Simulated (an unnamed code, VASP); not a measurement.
**Na in VASP and in the unnamed code**

INCAR

```
ALGO = Normal ; EDIFF = 1E-7
ENCUT = 520 ; GGA = CA
ISIF = 2 ; ISMEAR = -1
LASPH = T ; LCHARG = F
LREAL = F ; LWAVE = F
NBANDS = 14 ; NELM = 100
PREC = Accurate ; SIGMA = 0.05
```

File KPOINTS:

```
k-points
0
Gamma
  12 12 7
```

File POSCAR:

```
Na
1.0
    3.5250413223      0.0000000000      0.0000000000
   -1.7625206612      3.0527753345      0.0000000000
    0.0000000000      0.0000000000      5.7105669422
Na
2
Direct
    0.3333333333      0.6666666667      0.2500000000
    0.6666666667      0.3333333333      0.7500000000
```

Input for the unnamed code:

```yaml
crystal:
  lattice:
    - [3.5250413223, 0.0, 0.0]
    - [-1.7625206612, 3.0527753345, 0.0]
    - [0.0, 0.0, 5.7105669422]
  atoms:
    - { symbol: Na, position: [0.3333333333, 0.6666666667, 0.25] }
    - { symbol: Na, position: [0.6666666667, 0.3333333333, 0.75] }
kpoints:
  mp_grid: { grid: [12, 12, 7] }
scf:
  occupations: { method: fermi_dirac, width: 0.05 }
hamiltonian:
  xc: lda
  pseudopotentials: { kind: all_electron, datasets: crystal }
output:
  forces: true
  stress: true
  eigenvalues: true
```

Change from the starting cell: volume scaled by 0.92, crystal datasets.

Alike in both runs: task single point; functional LDA; k mesh 12 × 12 × 7; occupations fermi-dirac, width 0.05 eV; no spin polarisation.

|  | VASP | unnamed code |
| --- | --- | --- |
| version | VASP 6.6.1 | unnamed code |
| potentials or method | VASP PAW LDA potentials, release 64 (Na_pv), cutoff 520 eV | all-electron PAW with datasets made for the crystal, scalar-relativistic |

|  | VASP | unnamed code | unnamed code less VASP |
| --- | --- | --- | --- |
| pressure (GPa) | 0.9 | 0.9 | +0.01 |

LDA's correlation is that of Perdew and Zunger in VASP and of Perdew and Wang (1992) in the unnamed code. The unnamed code ran all-electron here, and VASP with PAW potentials.

Run times:

|  | VASP | unnamed code |
| --- | --- | --- |
| wall time | not given | 4.7 s |
| run on | 1 core | 1 thread |
| processor | Intel Xeon 6975P-C (Granite Rapids) | Arm Neoverse V2 |
| launch command | `mpirun -np 1 vasp_std > vasp.out` | `dft run input.yaml --threads 1 --pin off --max-ram 2048MiB --backend cpu --events-out ev --progress --plain --runs-dir out` |

Each time is that of a single run on a shared host, so it is rough. A run may also have computed things that aren't shown. The unnamed code was a development build. These times show the scale of the cost.
